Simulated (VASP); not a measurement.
# Hf7SiO15 (a cell with a defect) in VASP: notebook, part 4 of 4

VASP 6.6.1. The steps go on from the part before.

## Step 5: Single point, PBE

INCAR

```
SYSTEM = Hf7SiO15
  PREC = Accurate
  ENCUT = 520
  EDIFF = 1E-6
  ISMEAR = -1
  SIGMA = 0.01
  LREAL = .False.
  LASPH = .True.
  NELM = 120
  ALGO = Normal
  ISIF = 2
  LWAVE = .False.
  LCHARG = .False.
  GGA = PE
  NBANDS = 99
  GGA_COMPAT = .False.
```

KPOINTS

```
regular mesh
0
Gamma
  1 1 1
  0 0 0
```

POSCAR

```
Hf7SiO15
1.0
   -0.8929106200      5.2124939800      5.2775973300
    4.2687115500      0.0000000000      5.2725637200
    5.1616221700      5.2124939800     -0.0050336100
Hf Si O
7 1 15
Direct
    0.4523530509      0.2688585159      0.0204446175
    0.9180453756      0.7787599097      0.5119723911
    0.0175283892      0.7845306449      0.9429803460
    0.5046614773      0.2932138218      0.4395700209
    0.0809233949      0.2153471267      0.4896169282
    0.5563566475      0.7554005051      0.9741824823
    0.9909644428      0.2306261975      0.0553517776
    0.4709504690      0.6580199449      0.5785164505
    0.1820415386      0.8359889070      0.5993153350
    0.6432300994      0.3572028157      0.1066951791
    0.1117144479      0.4237599860      0.1329860745
    0.7241453726      0.6070860291      0.5639008152
    0.3775175034      0.6660836567      0.8717184717
    0.8733596845      0.1546042064      0.3991705142
    0.3974500925      0.1178128541      0.3513039617
    0.8940897342      0.6008921179      0.8639076918
    0.3024968467      0.0357818837      0.0462515657
    0.0336624661      0.1380055217      0.8013827190
    0.5209538123      0.6349377065      0.3331534571
    0.1740841358      0.4735669325      0.4789401196
    0.7008339989      0.9799451121      0.9539251305
    0.4520060722      0.3847537615      0.7004443715
    0.9514984977      0.8854441712      0.1960310770
```

Potentials or basis: VASP PAW PBE potentials, release 64 (Hf_pv, Si, O).

The run is started by

```sh
$ cat potpaw_PBE.64/Hf_pv/POTCAR potpaw_PBE.64/Si/POTCAR potpaw_PBE.64/O/POTCAR > POTCAR
$ mpirun -np 1 vasp_gam > vasp.out
```

OUTCAR:

```text
SYSTEM = Hf7SiO15
   PREC = Accurate
   ENCUT = 520
   EDIFF = 1E-6
   ISMEAR = -1
   LREAL = .False.
   LASPH = .True.
   NELM = 120
   ISIF = 2
   GGA = PE

 ion  position               nearest neighbor table
   1  0.452  0.269  0.020-  21 2.04  15 2.12  22 2.12  10 2.16  11 2.18  17 2.24  13 2.29   8 3.15
                             6 3.33   4 3.34   5 3.42   7 3.48   3 3.48   6 3.58
   2  0.918  0.779  0.512-  23 2.04  20 2.08  12 2.09  14 2.20  16 2.29   9 2.54   6 3.35   4 3.39
                             7 3.45   5 3.48   3 3.55   5 3.62
   3  0.018  0.785  0.943-  23 2.05  21 2.08  11 2.14  18 2.19  16 2.22   9 2.25  13 2.31   8 3.34
                             5 3.35   7 3.37   6 3.45   1 3.48   2 3.55   7 3.56
   4  0.505  0.293  0.440-  22 2.10  15 2.12  20 2.13  19 2.14  10 2.15  14 2.38   8 2.94   5 3.30
                             1 3.34   2 3.39   6 3.50   7 3.54
   5  0.081  0.215  0.490-  18 2.02  15 2.05  20 2.13   9 2.16  14 2.17  11 2.33  12 2.80   4 3.30
                             3 3.35   1 3.42   7 3.47   2 3.48   8 3.49   2 3.62
   6  0.556  0.755  0.974-  17 2.03  16 2.16  13 2.17  21 2.18  10 2.28  19 2.32   1 3.33   2 3.35
                             3 3.45   4 3.50   7 3.51   1 3.58
   7  0.991  0.231  0.055-  17 2.05  18 2.08  16 2.19  14 2.20  23 2.21  10 2.24  11 2.25   3 3.37
                             2 3.45   5 3.47   1 3.48   6 3.51   4 3.54   3 3.56
[... 323 lines left out ...]
     93       8.2923      0.00000
     94       8.3107      0.00000
 [bands above 94 left out]

------------------------ aborting loop because EDIFF is reached ----------------------------------------

  FORCE on cell =-STRESS in cart. coord.  units (eV):
  Direction    XX          YY          ZZ          XY          YZ          ZX
  --------------------------------------------------------------------------------------
  -------------------------------------------------------------------------------------
  Total      -10.0705907    -11.2301929    -12.0884830      1.6841731     -2.4737862      4.0716316
  in kB      -56.8249635    -63.3682096    -68.2112523      9.5032234    -13.9587451     22.9748504
  external PRESSURE =     -62.8014752 kB  Pullay stress =       0.0000000 kB

 VOLUME and BASIS-vectors are now :
 -----------------------------------------------------------------------------
  energy-cutoff  :      520.00
  volume of cell :      283.94
      direct lattice vectors                 reciprocal lattice vectors
    -0.892910620  5.212493980  5.277597330    -0.096792351  0.095923372  0.078363895
     4.268711550  0.000000000  5.272563720     0.096977163 -0.095923372  0.111147536
     5.161622170  5.212493980 -0.005033610     0.096792351  0.095923372 -0.078363895

 POSITION                                       TOTAL-FORCE (eV/Angst)
 -----------------------------------------------------------------------------------
      0.84930      2.46446      3.80481        -0.030516      0.003603     -0.071354
      5.14718      7.45396      8.94856        -0.095589     -0.028819     -0.019260
      8.20059      5.00665      4.22425         0.072717     -0.022827      0.026541
      3.06992      4.92180      4.20718         0.057689     -0.124770      0.074047
      3.37421      2.97394      1.56005        -0.043596      0.111262      0.047833
      7.75617      7.97793      6.91422         0.062371      0.062198      0.042923
[... 15 lines left out ...]
      4.85423      6.00714      4.41062        -0.049304      0.068021     -0.129926
      3.94194      5.98149      9.68920        -0.005189      0.010440      0.038375
 -----------------------------------------------------------------------------------
    total drift:                               -0.001318      0.000278     -0.000219

  FREE ENERGIE OF THE ION-ELECTRON SYSTEM (eV)
  ---------------------------------------------------
  free  energy   TOTEN  =      -222.6730007512 eV

  energy  without entropy=     -222.6730007512  energy(sigma->0) =     -222.67300075
```

Run time: 54 s. Hardware: 1 thread of Intel Xeon 8481C, shared host; peak memory 0.38 GiB.

What came out:

```yaml
Free_energy: -222.6730 eV
Pressure: -6.3 GPa
Largest_force: 0.228 eV/Å
```

Forces on the atoms (eV/Å):
```
Hf  -0.031  0.004 -0.071
Hf  -0.096 -0.029 -0.019
Hf   0.073 -0.023  0.027
Hf   0.058 -0.125  0.074
Hf  -0.044  0.111  0.048
Hf   0.062  0.062  0.043
Hf  -0.038  0.042 -0.050
Si   0.047 -0.041 -0.008
O    0.143 -0.071 -0.019
O    0.052 -0.008 -0.032
O   -0.063 -0.011  0.050
O   -0.090  0.145  0.151
O    0.028  0.050 -0.008
O   -0.061  0.010  0.027
O    0.100 -0.084  0.071
O    0.064  0.001 -0.009
O   -0.009 -0.045  0.034
O   -0.011  0.002 -0.029
O   -0.129 -0.060 -0.095
O   -0.013 -0.020 -0.056
O    0.012  0.012 -0.036
O   -0.049  0.068 -0.130
O   -0.005  0.010  0.038
```

Caveat: the k points lie up to 1.11 Å⁻¹ apart, too coarse for converged energies, forces and pressures; spin-orbit coupling is left out, which moves the levels of the heavy elements.

## Step 6: Single point, PBE

INCAR

```
ALGO = Normal ; EDIFF = 1E-6
ENCUT = 520 ; GGA = PE
GGA_COMPAT = False ; ISIF = 2
ISMEAR = -1 ; LASPH = True
LCHARG = False ; LREAL = False
LWAVE = False ; NBANDS = 99
NELECT = 162.0 ; NELM = 120
PREC = Accurate ; SIGMA = 0.01
```

KPOINTS

```
k-points
0
Gamma
  1 1 1
```

POSCAR

```
Hf7SiO15
1.0
   -0.8929106200      5.2124939800      5.2775973300
    4.2687115500      0.0000000000      5.2725637200
    5.1616221700      5.2124939800     -0.0050336100
Hf Si O
7 1 15
Direct
    0.4559182447      0.2756221635     -0.0162236351
    0.9565930277      0.7423440159      0.4985459969
    0.0217165402      0.7695327437      0.9392547172
    0.5151803079      0.2904370729      0.4374318539
    0.0838391480      0.1892694126      0.4892212973
    0.5543995418      0.7320937621      1.0089923732
    0.9920945911      0.2141414789      0.0495938224
    0.4624654893      0.7075513163      0.5667472545
    0.1597376973      0.8184502723      0.5976758609
    0.6144896474      0.3482920446      0.1200693745
    0.1257586370      0.4016387610      0.1387040618
    0.7161238834      0.6477465617      0.5658221638
    0.3681522037      0.6834545771      0.8584501478
    0.8602508597      0.1414106818      0.4037779548
    0.4084979187      0.0252879519      0.4519961285
    0.8859639344      0.5845060416      0.8760570958
    0.3071329501      0.0436113224      0.0228304717
    0.0162267809      0.1418618938      0.7941721756
    0.5200416239      0.6419590596      0.3189999646
    0.1982467187      0.4550892379      0.4492683699
    0.6980265502      0.9734158889      0.9302649366
    0.4675863925      0.4059018437      0.6769106482
    0.9622699969      0.8754960711      0.1870073239
```

Potentials or basis: VASP PAW PBE potentials, release 64 (Hf_pv, Si, O).

The run is started by

```sh
$ cat potpaw_PBE.64/Hf_pv/POTCAR potpaw_PBE.64/Si/POTCAR potpaw_PBE.64/O/POTCAR > POTCAR
$ mpirun -np 1 vasp_gam > vasp.out
```

Wall time 56 s (1 thread of Intel Xeon 8481C, shared host); peak memory 0.39 GiB.

The run converged. Its results:

```yaml
Free_energy: -234.3985 eV
Largest_force: 0.212 eV/Å
```

Forces on the atoms (eV/Å):
```
Hf  -0.077 -0.063 -0.027
Hf  -0.115 -0.025 -0.006
Hf   0.046 -0.024  0.045
Hf   0.058 -0.151  0.112
Hf  -0.028  0.152  0.000
Hf   0.076  0.095  0.039
Hf  -0.101  0.014 -0.056
Si  -0.009 -0.028 -0.023
O    0.122 -0.093 -0.030
O    0.085 -0.014 -0.025
O   -0.060 -0.008  0.028
O   -0.022  0.111  0.179
O    0.059  0.045 -0.077
O   -0.033 -0.002  0.009
O    0.140 -0.089  0.061
O    0.069  0.036 -0.029
O    0.007  0.005  0.016
O   -0.034  0.018 -0.014
O   -0.157 -0.073 -0.058
O    0.015  0.020 -0.024
O    0.028  0.004 -0.062
O   -0.061  0.056 -0.107
O   -0.008  0.014  0.050
```

Levels at points of the mesh, in eV from the Fermi level:
```tsv
k point	band 77	band 78	band 79	band 80	band 81	band 82	band 83	band 84	band 85	band 86
(0.00, 0.00, 0.00)	-1.05	-0.99	-0.73	-0.58	-0.29	3.30	4.12	4.24	4.39	4.52
```

Caveat: the k points lie up to 1.11 Å⁻¹ apart, too coarse for converged energies, forces and pressures; the cell carries a net charge on a neutralising background, which shifts energy and pressure; the cell is charged against a uniform background, so pressure and absolute levels hang on convention; spin-orbit coupling is left out, which moves the levels of the heavy elements.

## Step 7: Summary

```tsv
cell	pressure (GPa)	largest force (eV/Å)
as given, atomic positions A	-4.1	0.20
as given, atomic positions B	-2.9	0.21
as given, atomic positions C	-6.3	0.23
```

Alike in all rows: task single point; level PBE; potentials or basis VASP PAW PBE potentials, release 64 (Hf_pv, Si, O); no spin polarisation; k mesh 1 × 1 × 1; cutoff (eV) 520; smearing fermi-dirac 0.01 eV.

Caveats: all runs use coarse meshes; spin-orbit coupling is left out, which moves the levels of the heavy elements.

Total energies depend on the potentials used, so only differences within one code and one set of settings carry meaning.
